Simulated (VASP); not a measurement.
# BeSiSb2 (P-4m2) in VASP: a series of runs, part 2 of 2

VASP 6.6.1. The steps go on from the part before.

## 5. Single point, PBE

This run uses another cell than the first one, of 24.91 Å³/atom.

INCAR

```
  PREC = Accurate
  ENCUT = 520
  EDIFF = 1E-7
  ISMEAR = -1
  SIGMA = 0.02
  LREAL = F
  LASPH = T
  NELM = 100
  ALGO = Normal
  ISIF = 2
  LWAVE = F
  LCHARG = T
  GGA = PE
  LELF = T
  LVHAR = T
  NBANDS = 16
```

KPOINTS

```
regular mesh
0
Gamma
  6 6 4
```

POSCAR

```
BeSiSb2
1.0
    4.1438078166      0.0000000000      0.0000000000
    0.0000000000      4.1438078166      0.0000000000
    0.0000000000      0.0000000000      5.8016620284
Be Sb Si
1 2 1
Direct
    0.0000000000      0.0000000000      0.0000000000
    0.0000000000      0.5000000000      0.2237720205
    0.5000000000      0.0000000000      0.7762279795
    0.5000000000      0.5000000000      0.5000000000
```

Potentials or basis: VASP PAW PBE potentials, release 64 (Be, Sb, Si).

Started as:

```console
$ cat potpaw_PBE.64/Be/POTCAR potpaw_PBE.64/Sb/POTCAR potpaw_PBE.64/Si/POTCAR > POTCAR
$ mpirun -np 1 vasp_std > vasp.out
```

OUTCAR:

```text
PREC = Accurate
   ENCUT = 520
   EDIFF = 1E-7
   ISMEAR = -1
   LREAL = F
   LASPH = T
   NELM = 100
   ISIF = 2
   GGA = PE

 ion  position               nearest neighbor table
   1  0.000  0.000  0.000-   2 2.45   3 2.45   2 2.45   3 2.45
   2  0.000  0.500  0.224-   1 2.45   1 2.45   4 2.62   4 2.62
   3  0.500  0.000  0.776-   1 2.45   1 2.45   4 2.62   4 2.62
   4  0.500  0.500  0.500-   2 2.62   3 2.62   3 2.62   2 2.62

  LATTYP: Found a simple tetragonal cell.
 ALAT       =     4.1438078166
 C/A-ratio  =     1.4000798988

  Lattice vectors:

 A1 = (   4.1438078166,   0.0000000000,   0.0000000000)
 A2 = (   0.0000000000,   4.1438078166,   0.0000000000)
 A3 = (   0.0000000000,   0.0000000000,   5.8016620284)

Analysis of symmetry for initial positions (statically):
=====================================================================
 Subroutine PRICEL returns:
 Original cell was already a primitive cell.

 Routine SETGRP: Setting up the symmetry group for a
 simple tetragonal supercell.

 Subroutine GETGRP returns: Found  8 space group operations
 (whereof  8 operations were pure point group operations)
[... 171 lines left out ...]
 cond. band min:       5.5600016187   @ k =   0.0000   0.0000   0.0000
 fundamental gap:      0.1331413616
 Fermi energy:         5.5510107140

 k-point     1 :       0.0000    0.0000    0.0000
  band No.  band energies     occupation
      1      -6.2728      2.00000
      2      -3.5440      2.00000
      3      -1.1381      2.00000
      4       2.6162      2.00000
      5       2.6162      2.00000
      6       5.2814      2.00000
[... 433 lines left out ...]
      3      -1.8368      2.00000
      4       0.1345      2.00000
      5       3.7440      2.00000
      6       3.8933      2.00000
[... 8 lines left out ...]
     15      11.9276      0.00000
     16      12.5805      0.00000

 [... further k-points ...]

------------------------ aborting loop because EDIFF is reached ----------------------------------------

  FORCE on cell =-STRESS in cart. coord.  units (eV):
  Direction    XX          YY          ZZ          XY          YZ          ZX
  --------------------------------------------------------------------------------------
  -------------------------------------------------------------------------------------
  Total        0.1523602      0.1523602      0.1756942      0.0000000      0.0000000      0.0000000
  in kB        2.4503640      2.4503640      2.8256375      0.0000000      0.0000000      0.0000000
  external PRESSURE =       2.5754552 kB  Pullay stress =       0.0000000 kB

 VOLUME and BASIS-vectors are now :
 -----------------------------------------------------------------------------
  energy-cutoff  :      520.00
  volume of cell :       99.62
      direct lattice vectors                 reciprocal lattice vectors
     4.143807817  0.000000000  0.000000000     0.241323933  0.000000000  0.000000000
     0.000000000  4.143807817  0.000000000     0.000000000  0.241323933  0.000000000
     0.000000000  0.000000000  5.801662028     0.000000000  0.000000000  0.172364401

 POSITION                                       TOTAL-FORCE (eV/Angst)
 -----------------------------------------------------------------------------------
      0.00000      0.00000      0.00000         0.000000     -0.000000      0.000000
      0.00000      2.07190      1.29825         0.000000     -0.000000     -0.021284
      2.07190      0.00000      4.50341         0.000000     -0.000000      0.021284
      2.07190      2.07190      2.90083         0.000000      0.000000      0.000000
 -----------------------------------------------------------------------------------
    total drift:                               -0.000000      0.000000      0.000000

  FREE ENERGIE OF THE ION-ELECTRON SYSTEM (eV)
  ---------------------------------------------------
  free  energy   TOTEN  =       -17.0914523261 eV

  energy  without entropy=      -17.0908627932  energy(sigma->0) =      -17.09115756
```

stdout:

```text
POSCAR found type information on POSCAR BeSbSi
 POSCAR found :  3 types and       4 ions
 scaLAPACK will be used
 LDA part: xc-table for (Slater+PW92), standard interpolation
 POSCAR, INCAR and KPOINTS ok, starting setup
 FFT: planning ... GRIDC
 FFT: planning ... GRID_SOFT
 FFT: planning ... GRID
 WAVECAR not read
 entering main loop
```

Run time: 36 s. Hardware: 1 thread of Intel Xeon 8481C, shared host; peak memory 0.24 GiB.

Results:

| Quantity | Value |
| --- | --- |
| Free energy | -17.0915 eV |
| Pressure | 0.3 GPa |
| Largest force | 0.021 eV/Å |
| Band gap on the k mesh | zero (bands 8 and 9 overlap by 0.14 eV) |

Forces on the atoms (eV/Å):
```
Be   0.000  0.000  0.000
Sb   0.000  0.000 -0.021
Sb   0.000  0.000  0.021
Si   0.000  0.000  0.000
```

Levels at points of the mesh, in eV from the Fermi level:
```
           k point  band 5  band 6  band 7  band 8  band 9  band 10  band 11  band 12
(0.00, 0.00, 0.00)   -2.93   -0.27    0.01    0.01    0.34     1.11     2.34     2.34
(0.50, 0.00, 0.00)   -3.90   -3.19   -1.90   -0.95    1.50     3.29     3.57     4.18
(0.50, 0.50, 0.00)   -3.49   -2.85   -2.85   -1.97   -0.13     0.94     0.94     2.38
(0.00, 0.00, 0.50)   -2.24   -2.24   -1.61   -1.61    0.90     1.17     3.20     3.72
(0.50, 0.00, 0.50)   -1.81   -1.66   -0.86   -0.83    0.04     2.41     2.77     3.20
(0.50, 0.50, 0.50)   -4.43   -3.52   -3.52   -2.95    3.22     3.64     3.64     3.75
```

Caveat: semilocal functionals underestimate gaps, and a narrow one can read as zero; spin-orbit coupling is left out, which moves the levels of the heavy elements.

## 6. Single point, PBE (25.65 Å³/atom)

This run uses another cell than the first one, of 25.65 Å³/atom.

INCAR

```
PREC     = Accurate       # precision mode
ENCUT    = 520            # plane-wave cutoff, eV
EDIFF    = 1E-6           # SCF threshold, eV
ISMEAR   = -1             # smearing method
SIGMA    = 0.02           # smearing width, eV
LREAL    = F              # projectors in reciprocal space
LASPH    = T              # aspherical terms in the spheres
NELM     = 80             # most SCF steps
ALGO     = Normal         # electronic algorithm
ISIF     = 2              # what is computed and relaxed
LWAVE    = F              # write WAVECAR
LCHARG   = F              # write CHGCAR
GGA      = PE             # functional
NBANDS   = 16             # bands
```

KPOINTS is that of step 5.

POSCAR

```
BeSiSb2
1.0
    4.1848382852      0.0000000000      0.0000000000
    0.0000000000      4.1848382852      0.0000000000
    0.0000000000      0.0000000000      5.8591079627
Be Sb Si
1 2 1
Direct
    0.0000000000      0.0000000000      0.0000000000
    0.0000000000      0.5000000000      0.2237720205
    0.5000000000      0.0000000000      0.7762279795
    0.5000000000      0.5000000000      0.5000000000
```

Potentials or basis: VASP PAW PBE potentials, release 64 (Be, Sb, Si).

Started as:

```console
$ cat potpaw_PBE.64/Be/POTCAR potpaw_PBE.64/Sb/POTCAR potpaw_PBE.64/Si/POTCAR > POTCAR
$ mpirun -np 1 vasp_std > vasp.out
```

It took 33 s on 1 thread of Intel Xeon 8481C, shared host; peak memory 0.24 GiB.

Results (log left out):

* Free energy: -17.0806 eV
* Pressure: -1.4 GPa
* Largest force: 0.026 eV/Å
* Band gap on the k mesh: zero (bands 8 and 9 overlap by 0.10 eV)

Forces on the atoms (eV/Å):
```
Be   0.000  0.000  0.000
Sb   0.000  0.000  0.026
Sb   0.000  0.000 -0.026
Si   0.000  0.000  0.000
```

Levels at points of the mesh, in eV from the Fermi level:
```tsv
k point	band 6	band 7	band 8	band 9	band 10	band 11
(0.00, 0.00, 0.00)	-0.25	0.04	0.04	0.32	1.20	2.36
(0.50, 0.00, 0.00)	-3.05	-1.81	-0.88	1.51	3.30	3.55
(0.50, 0.50, 0.00)	-2.72	-2.72	-1.86	-0.06	1.02	1.02
(0.00, 0.00, 0.50)	-2.13	-1.51	-1.51	0.96	1.21	3.23
(0.50, 0.00, 0.50)	-1.58	-0.79	-0.78	0.00	2.37	2.79
(0.50, 0.50, 0.50)	-3.36	-3.36	-2.79	3.16	3.63	3.63
```

Caveat: semilocal functionals underestimate gaps, and a narrow one can read as zero; spin-orbit coupling is left out, which moves the levels of the heavy elements.

## 7. Overview

| cell | gap on the mesh (eV) | pressure (GPa) | largest force (eV/Å) |
| --- | --- | --- | --- |
| a = 4.059, b = 4.059, c = 5.683 Å, 4 atoms, atomic positions A | none | 4.5 | 0.15 |
| a = 4.102, b = 4.102, c = 5.743 Å, 4 atoms, atomic positions A | none | 2.2 | 0.08 |
| a = 4.122, b = 4.122, c = 5.779 Å, 4 atoms, atomic positions B | none | 1.2 | 0.22 |
| a = 4.144, b = 4.144, c = 5.802 Å, 4 atoms, atomic positions A | none | 0.3 | 0.02 |
| a = 4.185, b = 4.185, c = 5.859 Å, 4 atoms, atomic positions A | none | -1.4 | 0.03 |

Alike in all rows: task single point; level PBE; potentials or basis VASP PAW PBE potentials, release 64 (Be, Sb, Si); no spin polarisation; k mesh 6 × 6 × 4; cutoff (eV) 520; smearing fermi-dirac 0.02 eV.

Caveats: semilocal functionals underestimate gaps, and a narrow one can read as zero; spin-orbit coupling is left out, which moves the levels of the heavy elements; the cell stands under pressure (at least some runs).

Absolute energies hang on the potentials; compare differences alone.

The gap in the log of VASP goes by the Fermi energy; the results here count the filled bands.